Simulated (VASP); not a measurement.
# Pt (Fm-3m) in VASP: single point with PBEsol

Aim: the single point of Pt with PBEsol.

Everything below comes from runs of VASP 6.6.1. Logs are shortened: lines on timing, memory, paths and dates and some standing lists are left out, and cuts for length are marked.

**1. The cell of the first run**

Symmetry: Fm-3m, No. 225, cubic system. The conventional cell has a = 3.918 Å, b = 3.918 Å, c = 3.918 Å, α = 90.00°, β = 90.00°, γ = 90.00°. Pt (site symmetry m-3m) has 12 Pt at 2.77 Å within 3.7 Å.

**2. Single point, PBEsol**

Contents of INCAR:

```
SYSTEM = Pt
  PREC = Accurate
  ENCUT = 500
  EDIFF = 1E-6
  ISMEAR = -1
  SIGMA = 0.05
  LREAL = .False.
  LASPH = .True.
  NELM = 120
  ALGO = Normal
  ISIF = 2
  LWAVE = .False.
  LCHARG = .False.
  GGA = PS
  NBANDS = 11
  GGA_COMPAT = .False.
```

Contents of KPOINTS:

```
regular mesh
0
Gamma
  22 22 22
  0 0 0
```

Contents of POSCAR:

```
Pt
1.0
    0.0000000000      1.9591343609      1.9591343609
    1.9591343609      0.0000000000      1.9591343609
    1.9591343609      1.9591343609      0.0000000000
Pt
1
Direct
    0.0000000000      0.0000000000      0.0000000000
```

Potentials or basis: VASP PAW PBE potentials, release 64 (Pt).

The run is started by

```console
cat potpaw_PBE.64/Pt/POTCAR > POTCAR
mpirun -np 1 vasp_std > vasp.out
```

OUTCAR:

```text
SYSTEM = Pt
   PREC = Accurate
   ENCUT = 500
   EDIFF = 1E-6
   ISMEAR = -1
   LREAL = .False.
   LASPH = .True.
   NELM = 120
   ISIF = 2
   GGA = PS

 ion  position               nearest neighbor table
   1  0.000  0.000  0.000-

  LATTYP: Found a face centered cubic cell.
 ALAT       =     3.9182687218

  Lattice vectors:

 A1 = (   0.0000000000,   1.9591343609,   1.9591343609)
 A2 = (   1.9591343609,   0.0000000000,   1.9591343609)
 A3 = (   1.9591343609,   1.9591343609,   0.0000000000)

Analysis of symmetry for initial positions (statically):
=====================================================================
 Subroutine PRICEL returns:
 Original cell was already a primitive cell.

 Routine SETGRP: Setting up the symmetry group for a
 face centered cubic supercell.

 Subroutine GETGRP returns: Found 48 space group operations
 (whereof 48 operations were pure point group operations)
 out of a pool of 48 trial point group operations.

The static configuration has the point symmetry O_h .

Analysis of symmetry for dynamics (positions and initial velocities):
=====================================================================
 Subroutine PRICEL returns:
 Original cell was already a primitive cell.

 Routine SETGRP: Setting up the symmetry group for a
 face centered cubic supercell.

 Subroutine GETGRP returns: Found 48 space group operations
 (whereof 48 operations were pure point group operations)
 out of a pool of 48 trial point group operations.

The dynamic configuration has the point symmetry O_h .

 Subroutine INISYM returns: Found 48 space group operations
 (whereof 48 operations are pure point group operations),
 and found     1 'primitive' translations

----------------------------------------------------------------------------------------

                                     Primitive cell

  volume of cell :      15.0391

  direct lattice vectors                    reciprocal lattice vectors
     0.000000000  1.959134361  1.959134361    -0.255214757  0.255214757  0.255214757
     1.959134361  0.000000000  1.959134361     0.255214757 -0.255214757  0.255214757
     1.959134361  1.959134361  0.000000000     0.255214757  0.255214757 -0.255214757

  length of vectors
     2.770634384  2.770634384  2.770634384     0.442044926  0.442044926  0.442044926

  position of ions in fractional coordinates (direct lattice)
     0.000000000  0.000000000  0.000000000

  ion indices of the primitive-cell ions
   primitive index   ion index
                 1           1

----------------------------------------------------------------------------------------

 KPOINTS: regular mesh

Automatic generation of k-mesh.
 Grid dimensions read from file:
 generate k-points for:   22   22   22

 Generating k-lattice:

  Cartesian coordinates                     Fractional coordinates (reciprocal lattice)
    -0.011600671  0.011600671  0.011600671     0.045454545  0.000000000  0.000000000
     0.011600671 -0.011600671  0.011600671     0.000000000  0.045454545  0.000000000
     0.011600671  0.011600671 -0.011600671     0.000000000  0.000000000  0.045454545

  Length of vectors
     0.020092951  0.020092951  0.020092951

  Shift w.r.t. Gamma in fractional coordinates (k-lattice)
     0.000000000  0.000000000  0.000000000

 Subroutine IBZKPT returns following result:
 ===========================================

 Found    328 irreducible k-points:

 Following reciprocal coordinates:
            Coordinates               Weight
  0.000000  0.000000  0.000000      1.000000
  0.045455  0.000000  0.000000      8.000000
  0.090909  0.000000  0.000000      8.000000
  0.136364  0.000000  0.000000      8.000000
  0.181818  0.000000  0.000000      8.000000
  0.227273  0.000000  0.000000      8.000000
[... 16 lines left out ...]
  0.500000  0.045455  0.000000     24.000000
 -0.454545  0.045455  0.000000     24.000000
 [... further k-points ...]
   k-points           NKPTS =    328   k-points in BZ     NKDIM =    328   number of bands    NBANDS=     11
   number of dos      NEDOS =    301   number of ions     NIONS =      1
   total plane-waves  NPLWV =   8000
   dimension x,y,z NGX =    20 NGY =   20 NGZ =   20
   dimension x,y,z NGXF=    40 NGYF=   40 NGZF=   40
   ions per type =               1
   NGX,Y,Z   is equivalent  to a cutoff of  12.00, 12.00, 12.00 a.u.
   NGXF,Y,Z  is equivalent  to a cutoff of  24.00, 24.00, 24.00 a.u.
 SYSTEM =  Pt
   PREC   = accura    normal or accurate (medium, high low for compatibility)
   ISTART =      0    job   : 0-new  1-cont  2-samecut
   ICHARG =      2    charge: 1-file 2-atom 10-const
   ISPIN  =      1    spin polarized calculation?
   LNONCOLLINEAR =      F non collinear calculations
   LSORBIT =      F    spin-orbit coupling
   LASPH  =      T    aspherical Exc in radial PAW
   ENCUT  =  500.0 eV  36.75 Ry    6.06 a.u.   5.05  5.05  5.05*2*pi/ulx,y,z
   NELM   =    120;   NELMIN=  2; NELMDL= -5     # of ELM steps
   EDIFF  = 0.1E-05   stopping-criterion for ELM
   LREAL  =      F    real-space projection
   EDIFFG = 0.1E-04   stopping-criterion for IOM
   NSW    =      0    number of steps for IOM
   IBRION =     -1    ionic relax: 0-MD 1-quasi-New 2-CG
   NFREE  =      0    steps in history (QN), initial steepest desc. (CG)
   ISIF   =      2    stress and relaxation
   ISYM   =      2    0-nonsym 1-usesym 2-fastsym
   POTIM  = 0.5000    time-step for ionic-motion
   TEBEG  =    0.0;   TEEND  =   0.0 temperature during run
   PSTRESS=    0.0 pullay stress
   NELECT =      10.0000    total number of electrons
   NUPDOWN=      -1.0000    fix difference up-down
   EMIN   =  10.00;   EMAX   =-10.00  energy-range for DOS
   EFERMI =   0.00;   METHOD = LEGACY
   ISMEAR =    -1;   SIGMA  =   0.05  broadening in eV -4-tet -1-fermi 0-gaus
   EFERMI_NEDOS =   21; number of points for ismear=-14 and -15
   IALGO  =     38    algorithm
   IMIX   =      4    mixing-type and parameters
     AMIX     =   0.40;   BMIX     =  1.00
     AMIX_MAG =   1.60;   BMIX_MAG =  1.00
  volume/ion in A,a.u.               =      15.04       101.49
  Fermi-wavevector in a.u.,A,eV,Ry     =   1.428896  2.700222 27.779609  2.041744
  Thomas-Fermi vector in A             =   2.548908
   LORBIT       =      0    0 simple, 1 ext, 2 COOP (PROOUT), +10 PAW based schemes
   GGA     = PS    functional components
   LHFCALC =     F    Hartree Fock is set to
   AEXX    =    0.0000 exact exchange contribution
   IVDW    =     0    specifies the selected vdW correction
   LEPSILON=     F    determine dielectric tensor
   LRPA    =     F    only Hartree local field effects (RPA)
 non-spin polarized calculation
  energy-cutoff  :      500.00
  volume of cell :       15.04
 maximum number of plane-waves:       392
   NGX = 11   NGY = 11   NGZ = 11

 number of electron      10.0000001 magnetization

 Free energy of the ion-electron system (eV)
  ---------------------------------------------------
  ext. energy  EPLUGINS =         0.00000000
  ---------------------------------------------------
  free energy    TOTEN  =        -6.97245142 eV

  energy without entropy =       -6.95752615  energy(sigma->0) =       -6.96498878

 E-fermi :  11.1432     XC(G=0): -13.6445

 val. band max:       11.1426847824   @ k =  -0.4545   0.1818   0.0455
 cond. band min:      11.1438574634   @ k =   0.4091   0.3182   0.0000
 fundamental gap:      0.0011726810
 Fermi energy:        11.1432090697

 k-point     1 :       0.0000    0.0000    0.0000
  band No.  band energies     occupation
      1       0.8224      2.00000
      2       7.3276      2.00000
      3       7.3276      2.00000
      4       7.3276      2.00000
      5       9.5173      2.00000
      6       9.5173      2.00000
      7      25.7657      0.00000
      8      30.7400      0.00000
      9      30.7400      0.00000
     10      30.7400      0.00000
     11      36.0485      0.00000

 k-point     2 :       0.0455    0.0000    0.0000
  band No.  band energies     occupation
      1       0.9062      2.00000
      2       7.2891      2.00000
      3       7.3616      2.00000
      4       7.3616      2.00000
      5       9.4977      2.00000
      6       9.4977      2.00000
      7      25.8980      0.00000
      8      30.2693      0.00000
      9      30.8693      0.00000
     10      30.8693      0.00000
     11      36.5735      0.00000

 k-point     3 :       0.0909    0.0000    0.0000
  band No.  band energies     occupation
      1       1.1527      2.00000
      2       7.1845      2.00000
      3       7.4551      2.00000
      4       7.4551      2.00000
      5       9.4496      2.00000
      6       9.4496      2.00000
      7      26.2715      0.00000
      8      29.2061      0.00000
      9      31.2492      0.00000
     10      31.2492      0.00000
     11      37.5613      0.00000

 k-point     4 :       0.1364    0.0000    0.0000
  band No.  band energies     occupation
      1       1.5457      2.00000
      2       7.0460      2.00000
      3       7.5807      2.00000
      4       7.5807      2.00000
      5       9.4070      2.00000
      6       9.4070      2.00000
      7      26.8064      0.00000
      8      27.9401      0.00000
      9      31.8551      0.00000
     10      31.8551      0.00000
     11      37.0663      0.00000
[... 239 lines left out ...]
 k-point    22 :       0.4545    0.0455    0.0000
  band No.  band energies     occupation
      1       3.8163      2.00000
      2       7.2450      2.00000
      3       7.3729      2.00000
      4       9.5208      2.00000
      5      11.1472      0.96037
      6      11.4165      0.00843
      7      17.8356      0.00000
      8      25.6049      0.00000
      9      30.1180      0.00000
     10      30.4726      0.00000
     11      38.8062      0.00000

 k-point    23 :       0.5000    0.0455    0.0000
  band No.  band energies     occupation
      1       3.8177      2.00000
      2       7.2127      2.00000
      3       7.3285      2.00000
      4       9.9693      2.00000
      5      11.2008      0.48020
      6      11.7963      0.00000
      7      17.0092      0.00000
      8      25.4524      0.00000
      9      29.9633      0.00000
     10      30.0009      0.00000
     11      39.3885      0.00000

 k-point    24 :      -0.4545    0.0455    0.0000
  band No.  band energies     occupation
      1       3.8185      2.00000
      2       7.2282      2.00000
      3       7.3282      2.00000
      4       9.9043      2.00000
      5      11.0950      1.44803
      6      11.7719      0.00001
      7      17.1927      0.00000
      8      25.4829      0.00000
      9      29.8264      0.00000
     10      30.2721      0.00000
     11      39.1791      0.00000

 [... further k-points ...]
[... 5 lines left out ...]
  --------------------------------------------------------------------------------------
  -------------------------------------------------------------------------------------
  Total       -0.0396324     -0.0396324     -0.0396324     -0.0000000      0.0000000      0.0000000
  in kB       -4.2221930     -4.2221930     -4.2221930     -0.0000000      0.0000000      0.0000000
  external PRESSURE =      -4.2221930 kB  Pullay stress =       0.0000000 kB

 VOLUME and BASIS-vectors are now :
 -----------------------------------------------------------------------------
  energy-cutoff  :      500.00
  volume of cell :       15.04
      direct lattice vectors                 reciprocal lattice vectors
     0.000000000  1.959134361  1.959134361    -0.255214757  0.255214757  0.255214757
     1.959134361  0.000000000  1.959134361     0.255214757 -0.255214757  0.255214757
     1.959134361  1.959134361  0.000000000     0.255214757  0.255214757 -0.255214757

 POSITION                                       TOTAL-FORCE (eV/Angst)
 -----------------------------------------------------------------------------------
      0.00000      0.00000      0.00000         0.000000      0.000000      0.000000
 -----------------------------------------------------------------------------------
    total drift:                                0.000000      0.000000      0.000000

  FREE ENERGIE OF THE ION-ELECTRON SYSTEM (eV)
  ---------------------------------------------------
  free  energy   TOTEN  =        -6.9724514180 eV

  energy  without entropy=       -6.9575261455  energy(sigma->0) =       -6.96498878
```

It took 51 s on 1 thread of Intel Xeon (Emerald Rapids), shared host; peak memory 0.17 GiB.

What came out:

| Item | Value |
| --- | --- |
| Free energy | -6.9725 eV |
| Pressure | -0.4 GPa |
| Band gap on the k mesh | zero (bands 5 and 6 overlap by 2.24 eV) |

Levels at points of the mesh, in eV from the Fermi level:
```csv
k point,band 3,band 4,band 5,band 6,band 7,band 8
"(0.00, 0.00, 0.00)",-3.82,-3.82,-1.63,-1.63,14.62,19.60
"(0.50, 0.00, 0.00)",-3.87,-0.55,0.05,0.05,5.83,14.18
"(0.50, 0.50, 0.00)",0.03,0.50,0.50,1.71,8.87,11.35
```

Caveat: the PAW data sets were made with another functional, which shifts forces and pressure a little; spin-orbit coupling is left out, which moves the levels of the heavy elements.
